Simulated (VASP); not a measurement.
Here is a VASP 6.6.1 calculation.

Contents of INCAR:

```
  ALGO = Normal
  EDIFF = 1E-7
  ENCUT = 520
  GGA = PS
  ISIF = 2
  ISMEAR = -1
  ISYM = 0
  LASPH = T
  LCHARG = F
  LREAL = Auto
  LUSENCCL = F
  LWAVE = F
  NBANDS = 266
  NELM = 60
  PREC = Accurate
  SIGMA = 0.05
```

File KPOINTS:

```
Automatic mesh
0
Gamma
  1 1 1
  0.25 0.25 0.25
```

File POSCAR:

```
Mg3Zn5S8
1.0
   10.9311661018      0.0000000000      0.0000000000
    0.0000000000     10.9311661018      0.0000000000
    0.0000000000      0.0000000000     10.9311661018
Zn Mg S
20 12 32
Direct
    0.9947940000      0.0066040000      0.9995230000
    0.9982280000      0.4945060000      0.0000550000
    0.9997140000      0.4926610000      0.5001680000
    0.5022270000      0.4943310000      0.9999130000
    0.5004910000      0.4926070000      0.4996860000
    0.2482290000      0.2557260000      0.9996600000
    0.2499320000      0.2568610000      0.4994960000
    0.7514450000      0.2524490000      0.9999390000
    0.7500190000      0.2539540000      0.5001100000
    0.7520380000      0.7482520000      0.9998320000
    0.2502380000      0.4925470000      0.2497740000
    0.2496610000      0.4925410000      0.7500320000
    0.7512740000      0.0068740000      0.2461380000
    0.7518110000      0.0059290000      0.7532830000
    0.7503000000      0.4944860000      0.2481890000
    0.7502220000      0.4942940000      0.7519580000
    0.9979400000      0.2542740000      0.2477350000
    0.9982820000      0.2539510000      0.7510900000
    0.5014240000      0.2554280000      0.2498530000
    0.5018730000      0.2552430000      0.7503670000
    0.9960420000      0.0075100000      0.4989440000
    0.5048740000      0.0055470000      0.9993340000
    0.5034340000      0.0071420000      0.4996830000
    0.2480220000      0.7442040000      0.9995670000
    0.2497250000      0.7426780000      0.4998330000
    0.7500100000      0.7462370000      0.4993620000
    0.2474510000      0.0069940000      0.2473920000
    0.2479460000      0.0074090000      0.7514700000
    0.9959580000      0.7461580000      0.2460860000
    0.9960360000      0.7467710000      0.7531800000
    0.5035790000      0.7448890000      0.2473900000
    0.5034340000      0.7437800000      0.7513890000
    0.1179560000      0.1339550000      0.1185250000
    0.1236840000      0.1388030000      0.6236830000
    0.1240330000      0.6111120000      0.1253490000
    0.1226050000      0.6123620000      0.6271840000
    0.6293190000      0.1348490000      0.1287580000
    0.6308480000      0.1334240000      0.6312750000
    0.6313280000      0.6169460000      0.1187180000
    0.6259720000      0.6109810000      0.6240190000
    0.3758170000      0.3739670000      0.1241600000
    0.3757650000      0.3737870000      0.6250720000
    0.3756720000      0.8755490000      0.1234370000
    0.3759960000      0.8753550000      0.6260480000
    0.8741530000      0.3740920000      0.1235600000
    0.8741890000      0.3739220000      0.6257790000
    0.8698780000      0.8811370000      0.1196780000
    0.8700200000      0.8804230000      0.6292090000
    0.3746740000      0.1380120000      0.3743650000
    0.3762150000      0.1382000000      0.8760870000
    0.3769300000      0.6115860000      0.3733770000
    0.3750470000      0.6114770000      0.8749060000
    0.8694960000      0.1344010000      0.3687290000
    0.8744240000      0.1301930000      0.8746020000
    0.8749250000      0.6118780000      0.3747050000
    0.8699800000      0.6162220000      0.8804480000
    0.1235270000      0.3731940000      0.3735010000
    0.1227560000      0.3747120000      0.8747510000
    0.1228310000      0.8748700000      0.3746720000
    0.1189630000      0.8805830000      0.8807480000
    0.6257540000      0.3745300000      0.3744450000
    0.6263480000      0.3731650000      0.8759240000
    0.6310600000      0.8805720000      0.3686740000
    0.6346050000      0.8749640000      0.8745560000
```

Potentials or basis: VASP PAW PBE potentials, release 64 (Zn, Mg, S).

Run with:

```console
$ cat potpaw_PBE.64/Zn/POTCAR potpaw_PBE.64/Mg/POTCAR potpaw_PBE.64/S/POTCAR > POTCAR
$ mpirun -np 1 vasp_std > vasp.out
```

Task: Predict the pressure.

Result: 0.1 GPa.

Task: Estimate the band gap on the k mesh.

Result: 3.28 eV.

Task: What does it give for the largest force?

Result: 0.031 eV/Å.

Forces on the atoms (eV/Å):
```
Zn  -0.009 -0.009 -0.015
Zn  -0.008 -0.007 -0.010
Zn  -0.007 -0.011 -0.001
Zn  -0.005 -0.009 -0.010
Zn  -0.005 -0.011 -0.003
Zn  -0.011 -0.014 -0.012
Zn  -0.007 -0.014 -0.006
Zn  -0.007 -0.013 -0.012
Zn  -0.016 -0.016 -0.004
Zn  -0.013 -0.009 -0.016
Zn  -0.004 -0.014 -0.006
Zn  -0.003 -0.010 -0.005
Zn  -0.010 -0.013 -0.012
Zn  -0.017 -0.011 -0.012
Zn  -0.011 -0.008 -0.010
Zn  -0.007 -0.009 -0.005
Zn  -0.008 -0.015 -0.010
Zn  -0.012 -0.014 -0.007
Zn  -0.007 -0.017 -0.010
Zn  -0.006 -0.015 -0.007
Mg   0.005  0.004  0.006
Mg   0.002  0.000 -0.002
Mg   0.002 -0.001  0.006
Mg   0.007  0.004  0.003
Mg   0.007  0.002  0.008
Mg   0.006  0.003  0.008
Mg   0.003  0.001  0.002
Mg   0.005  0.001  0.004
Mg   0.004  0.003  0.005
Mg   0.007  0.005  0.006
Mg   0.004  0.000  0.004
Mg   0.002  0.003  0.004
S    0.015  0.000  0.022
S    0.002 -0.017 -0.002
S   -0.003  0.027  0.003
S   -0.001  0.023 -0.003
S   -0.008  0.002 -0.003
S    0.000 -0.005 -0.004
S   -0.002  0.018  0.021
S    0.005  0.028 -0.001
S    0.009  0.012  0.014
S    0.009  0.013  0.006
S   -0.006 -0.005 -0.009
S   -0.009 -0.006 -0.011
S    0.010  0.015  0.007
S    0.015  0.013  0.007
S    0.017 -0.003  0.025
S    0.006 -0.015 -0.013
S    0.003 -0.016 -0.002
S    0.004 -0.015  0.001
S   -0.001  0.028 -0.002
S   -0.002  0.021  0.003
S    0.024  0.001  0.020
S    0.015  0.017  0.022
S    0.002  0.026  0.001
S    0.015  0.019 -0.002
S    0.010  0.012  0.005
S    0.006  0.013  0.013
S   -0.010 -0.006 -0.011
S    0.006 -0.013 -0.016
S    0.015  0.016  0.008
S    0.009  0.015  0.014
S   -0.016 -0.006  0.007
S   -0.018  0.002  0.003
```

Caveat: the PAW data sets were made with another functional, which shifts forces and pressure a little; a shifted mesh leaves out Γ, where band edges can lie. A k mesh can miss the band edges.

Time and hardware: the PBEsol single point behind this (64 atoms in its input) took 5.3 min of wall time on one NVIDIA H100 GPU, with one MPI rank of AMD EPYC 7R13 (Zen 3). The host and GPU were shared with other jobs, which can slow a run.
